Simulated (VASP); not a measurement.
A run of VASP 6.6.1:

INCAR

```
SYSTEM = SrSi23C24
  PREC = Accurate
  ENCUT = 520
  EDIFF = 1E-8
  ISMEAR = -1
  SIGMA = 0.01
  LREAL = Auto
  LASPH = .True.
  NELM = 150
  ALGO = Normal
  ISIF = 2
  LWAVE = .False.
  LCHARG = .False.
  ISPIN = 2
  MAGMOM = 1 0 0 0 0 0 0 0 0 0 0 0 0 0 0 0 0 0 0 0 0 0 0 0 0 0 0 0 0 0 0 0 0 0 0 0 0 0 0 0 0 0 0 0 0 0 0 0
  LORBIT = 11
  GGA = PE
  LEFG = .True.
  NELECT = 199.0
  NBANDS = 133
  KPAR = 4
```

File KPOINTS:

```
regular mesh
0
Gamma
  4 3 2
  0 0 0
```

Contents of POSCAR:

```
SrSi23C24
1.0
    6.1520000000      0.0000000000      0.0000000000
   -4.6140000000      7.9916824260      0.0000000000
    0.0000000000      0.0000000000     10.0960000000
Sr Si C
1 23 24
Direct
    0.1666666666      0.2222222222      0.0000000000
    0.1666666666      0.2222222222      0.5000000000
    0.1666666666      0.5555555556      0.0000000000
    0.1666666666      0.5555555556      0.5000000000
    0.1666666666      0.8888888889      0.0000000000
    0.1666666666      0.8888888889      0.5000000000
    0.6666666666      0.2222222222      0.0000000000
    0.6666666666      0.2222222222      0.5000000000
    0.6666666666      0.5555555556      0.0000000000
    0.6666666666      0.5555555556      0.5000000000
    0.6666666666      0.8888888889      0.0000000000
    0.6666666666      0.8888888889      0.5000000000
    0.3333333334      0.1111111111      0.2500000000
    0.3333333334      0.1111111111      0.7500000000
    0.3333333334      0.4444444444      0.2500000000
    0.3333333334      0.4444444444      0.7500000000
    0.3333333334      0.7777777778      0.2500000000
    0.3333333334      0.7777777778      0.7500000000
    0.8333333334      0.1111111111      0.2500000000
    0.8333333334      0.1111111111      0.7500000000
    0.8333333334      0.4444444444      0.2500000000
    0.8333333334      0.4444444444      0.7500000000
    0.8333333334      0.7777777778      0.2500000000
    0.8333333334      0.7777777778      0.7500000000
    0.1666666666      0.2222222222      0.1925000000
    0.1666666666      0.2222222222      0.6925000000
    0.1666666666      0.5555555556      0.1925000000
    0.1666666666      0.5555555556      0.6925000000
    0.1666666666      0.8888888889      0.1925000000
    0.1666666666      0.8888888889      0.6925000000
    0.6666666666      0.2222222222      0.1925000000
    0.6666666666      0.2222222222      0.6925000000
    0.6666666666      0.5555555556      0.1925000000
    0.6666666666      0.5555555556      0.6925000000
    0.6666666666      0.8888888889      0.1925000000
    0.6666666666      0.8888888889      0.6925000000
    0.3333333334      0.1111111111      0.4425000000
    0.3333333334      0.1111111111      0.9425000000
    0.3333333334      0.4444444444      0.4425000000
    0.3333333334      0.4444444444      0.9425000000
    0.3333333334      0.7777777778      0.4425000000
    0.3333333334      0.7777777778      0.9425000000
    0.8333333334      0.1111111111      0.4425000000
    0.8333333334      0.1111111111      0.9425000000
    0.8333333334      0.4444444444      0.4425000000
    0.8333333334      0.4444444444      0.9425000000
    0.8333333334      0.7777777778      0.4425000000
    0.8333333334      0.7777777778      0.9425000000
```

Potentials or basis: VASP PAW PBE potentials, release 64 (Sr_sv, Si, C).

Launch:

```console
$ cat potpaw_PBE.64/Sr_sv/POTCAR potpaw_PBE.64/Si/POTCAR potpaw_PBE.64/C/POTCAR > POTCAR
$ mpirun -np 4 vasp_std > vasp.out
```

Hardware: 4 MPI ranks on Intel(R) Xeon(R) 6975P-C (Granite Rapids), on a shared host.

Q: How long does it take, and how much memory?

A: Wall time 15 min on 4 MPI ranks on Intel(R) Xeon(R) 6975P-C (Granite Rapids), with other jobs on the host, peak memory 1.6 GiB a rank. Counts: scf iterations 23, k points 14.
